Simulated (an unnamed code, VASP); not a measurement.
Two plane-wave programs on ZnAu2S4

```
Zn S Au
1.0
    -2.33687    2.33687    7.46492
     2.33687   -2.33687    7.46492
     2.33687    2.33687   -7.46492
Zn S Au
1 4 2
Direct
  0.00000 0.00000 0.00000
  0.74408 0.74408 0.00000
  0.00000 0.50000 0.50000
  0.50000 0.00000 0.50000
  0.25592 0.25592 0.00000
  0.40742 0.40742 0.00000
  0.59258 0.59258 0.00000
```

Alike in both runs: functional PBE; k mesh 6 × 6 × 6; occupations gaussian, width 0.1 eV; no spin polarisation.

The unnamed code relaxed the structure, and its values are those at the end. VASP's run is a single point on that final structure, the one shown.

|  | VASP | unnamed code |
| --- | --- | --- |
| version | VASP 6.6.1 | unnamed code |
| potentials or method | VASP PAW PBE potentials, release 64 (Zn, S, Au) | scalar-relativistic, plane waves, PAW |
| plane-wave cutoff (eV) | 520 | 420 |
| valence electrons in the cell | 58 | 74 |

VASP gave:

| Item | Value |
| --- | --- |
| gap on the k mesh at the Fermi level (eV) | none |
| pressure (GPa) | -0.1 |
| rms of the force components (eV/Å) | 0.013 |

**Question.** What did the unnamed code give for the same quantities?

**Answer.** gap on the k mesh at the Fermi level (eV): none; pressure (GPa): 0.0; rms of the force components (eV/Å): 0.009.

A gap of «none» marks a metal or a gap that the smearing closes. VASP's potentials hold 58 valence electrons a cell and the unnamed code's 74, so a difference there can come from the potentials and not from the codes.

Neither program's run includes spin-orbit coupling.

Time and hardware:

|  | unnamed code | VASP |
| --- | --- | --- |
| wall time | 130 s | not given |
| run on | 1 thread | 1 core |
| processor | Intel Xeon Platinum 8488C (Sapphire Rapids) | Intel Xeon 8259CL |
| launch command | `dft run input.yaml --threads 1 --pin off --max-ram 2560MiB --backend cpu --events-out ev --progress --plain --runs-dir out` | `mpirun -np 1 vasp_std > vasp.out` |

Each time is that of a single run on a host shared with other jobs, which can slow it. The unnamed code's time covers its whole relaxation, of 12 steps. The unnamed code was a development build.
